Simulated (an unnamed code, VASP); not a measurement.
## One calculation of GaN, two programs

File POSCAR:

```
GaN
1.0
    0.0000000000      2.2535006075      2.2535006075
    2.2535006075      0.0000000000      2.2535006075
    2.2535006075      2.2535006075      0.0000000000
Ga N
1 1
Direct
    0.0000000000      0.0000000000      0.0000000000
    0.2500000000      0.2500000000      0.2500000000
```

File INCAR.step1:

```
ALGO = Normal
EDIFF = 1E-5
ENCUT = 600
GGA = PE
ISMEAR = -1
LASPH = T
LCHARG = F
LREAL = F
LWAVE = T
NBANDS = 16
NELM = 60
PREC = Accurate
SIGMA = 0.05
```

File INCAR.step2:

```
AEXX = 0.2
AGGAC = 0.81
AGGAX = 0.72
ALDAC = 0.19
ALGO = Normal
EDIFF = 1E-7
EDIFFG = -0.01
ENCUT = 600
GGA = B3
IBRION = 2
ISIF = 3
ISMEAR = -1
ISTART = 1
LASPH = T
LCHARG = F
LHFCALC = T
LREAL = F
LWAVE = F
NELM = 60
NSW = 60
PREC = Accurate
PRECFOCK = Normal
SIGMA = 0.05
```

File KPOINTS:

```
k-points
0
Gamma
  5 5 5
```

File input.yaml:

```yaml
crystal:
  lattice:
    - [0.0, 2.2535006075, 2.2535006075]
    - [2.2535006075, 0.0, 2.2535006075]
    - [2.2535006075, 2.2535006075, 0.0]
  atoms:
    - { symbol: Ga, position: [0.0, 0.0, 0.0] }
    - { symbol: "N", position: [0.25, 0.25, 0.25] }
hamiltonian:
  xc: b3lyp
  pseudopotentials: { kind: paw }
kpoints:
  mp_grid: { grid: [5, 5, 5] }
scf:
  occupations: { method: fermi_dirac, width: 0.05 }
output:
  forces: true
  stress: true
  write_density: true
  write_potential: true
  elf: true
  volumetric_format: npy
relax:
  f_tol: 0.01
  max_steps: 40
  cell: { stress_tol: 0.05 }
```

Alike in both runs: task relaxation of cell and atoms; functional B3LYP; k mesh 5 × 5 × 5; occupations fermi-dirac, width 0.05 eV; no spin polarisation.

```csv
,VASP,unnamed code
version,VASP 6.6.1,unnamed code
potentials or method,"VASP PAW PBE potentials, release 64 (Ga_d, N)",unnamed-code PAW
plane-wave cutoff (eV),600,420
valence electrons in the cell,18,18
```

VASP gave:

| Item | Value |
| --- | --- |
| gap on the k mesh at the Fermi level, each at its own relaxed structure (eV) | 3.22 |
| relaxed volume (Å³/atom) | 11.75 |
| relaxed length of the cell vector where the two differ most in proportion (Å) | 3.215 |

Task: Estimate the unnamed code's values.

Result: gap on the k mesh at the Fermi level, each at its own relaxed structure (eV): 3.24; relaxed volume (Å³/atom): 11.68; relaxed length of the cell vector where the two differ most in proportion (Å): 3.209.

VASP's potentials were made for PBE, not for B3LYP.

The k mesh is coarse, so the values compare programs but aren't converged. Noted on the unnamed code's run: odd divisions of the mesh miss points on the zone boundary, where band edges often lie, so the gap on the mesh can be too wide; the plane-wave basis is chosen anew once the cell has moved, so the energies of steps on either side of that aren't comparable.

Cost of the runs:

- unnamed code: 94 s of wall time on 2 threads of an Intel Xeon at 2.5 GHz (Skylake/Cascade Lake), started by `dft run input.yaml --threads 2 --pin off --max-ram 5632MiB --backend cpu --events-out ev --progress --plain --runs-dir out`.

Each time is that of a single run on a host shared with other jobs, which can slow it. The unnamed code's time covers its whole relaxation, of 6 steps. The unnamed code was a development build.
